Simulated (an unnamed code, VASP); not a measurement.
## WSe2: VASP beside the unnamed code

INCAR

```
PREC     = Accurate       # precision mode
ENCUT    = 520            # plane-wave cutoff, eV
EDIFF    = 1E-7           # SCF threshold, eV
ISMEAR   = 0              # smearing method
SIGMA    = 0.05           # smearing width, eV
LREAL    = False          # projectors in reciprocal space
LASPH    = True           # aspherical terms in the spheres
NELM     = 60             # most SCF steps
ALGO     = Normal         # electronic algorithm
ISIF     = 2              # what is computed and relaxed
LWAVE    = False          # write WAVECAR
LCHARG   = False          # write CHGCAR
LDIPOL   = True         
IDIPOL   = 3            
DIPOL    = 0.5 0.5 0.398
GGA      = PE             # functional
IVDW     = 12             # dispersion correction
NBANDS   = 35             # bands
```

The input KPOINTS:

```
regular mesh
0
Gamma
  9 9 1
```

POSCAR

```
WSe2
1.0
    3.2854928007      0.0000000000      0.0000000000
   -1.6427464003      2.8453202293      0.0000000000
    0.0000000000      0.0000000000     24.2386464730
Se W
4 2
Direct
    0.3333333333      0.6666666667      0.1856539310
    0.3333333333      0.6666666667      0.3246601763
    0.3333333333      1.0000000000      0.4715330639
    0.3333333333      1.0000000000      0.6105393092
    0.6666666667      0.3333333333      0.2551570536
    0.6666666667      0.6666666667      0.5410361865
```

Input for the unnamed code:

```yaml
crystal:
  lattice:
    - [3.2854928007, 0.0, 0.0]
    - [-1.6427464003, 2.8453202293, 0.0]
    - [0.0, 0.0, 24.238646473]
  atoms:
    - { symbol: Se, position: [0.3333333333, 0.6666666667, 0.185653931] }
    - { symbol: W, position: [0.6666666667, 0.3333333333, 0.2551570536] }
    - { symbol: Se, position: [0.3333333333, 0.6666666667, 0.3246601763] }
    - { symbol: Se, position: [0.3333333333, 1.0, 0.4715330639] }
    - { symbol: W, position: [0.6666666667, 0.6666666667, 0.5410361865] }
    - { symbol: Se, position: [0.3333333333, 1.0, 0.6105393092] }
basis:
  ecutwfc: 420
kpoints:
  mp_grid: { grid: [9, 9, 1] }
hamiltonian:
  xc: pbe
  pseudopotentials: { kind: paw, paw: { folder: soft_1 } }
  dispersion: d3bj
scf:
  occupations: { method: gaussian, width: 0.05 }
output:
  forces: true
  eigenvalues: true
  write_density: true
  write_potential: true
  elf: true
  volumetric_format: npy
efield:
  axis: 3
  dipole_correction: true
  ramp_width: 0.04
```

Alike in both runs: task single point; functional PBE; dispersion D3(BJ); k mesh 9 × 9 × 1; occupations gaussian, width 0.05 eV; no spin polarisation.

|  | VASP | unnamed code |
| --- | --- | --- |
| version | VASP 6.6.1 | unnamed code |
| potentials or method | VASP PAW PBE potentials, release 64 (Se, W_sv) | scalar-relativistic, plane waves, PAW |
| plane-wave cutoff (eV) | 520 | 420 |
| valence electrons in the cell | 52 | 92 |

The unnamed code gave:

```
gap on the k mesh at the Fermi level (eV) : 1.55
least direct gap on the mesh (eV)         : 1.66
rms of the force components (eV/Å)        : 0.021
```

Task: Estimate VASP's values.

Result: gap on the k mesh at the Fermi level (eV): 1.55; least direct gap on the mesh (eV): 1.65; rms of the force components (eV/Å): 0.035.

VASP's potentials hold 52 valence electrons a cell and the unnamed code's 92, so a difference there can come from the potentials and not from the codes. The unnamed code's warnings: xc potential rough in thin density.

Neither program's run includes spin-orbit coupling.

Time and hardware:

|  | VASP | unnamed code |
| --- | --- | --- |
| wall time | not given | 75 s |
| run on | 1 core | 1 thread |
| processor | AMD EPYC 7R13 (Zen 3) | Arm Neoverse V2 |
| launch command | `mpirun -np 1 vasp_std > vasp.out` | `dft run input.yaml --threads 1 --pin off --max-ram 3072MiB --backend cpu --events-out ev --progress --plain --runs-dir out` |

Each time is that of a single run on a host shared with other jobs, which can slow it. A run may also have computed things that aren't shown. The unnamed code was a development build.
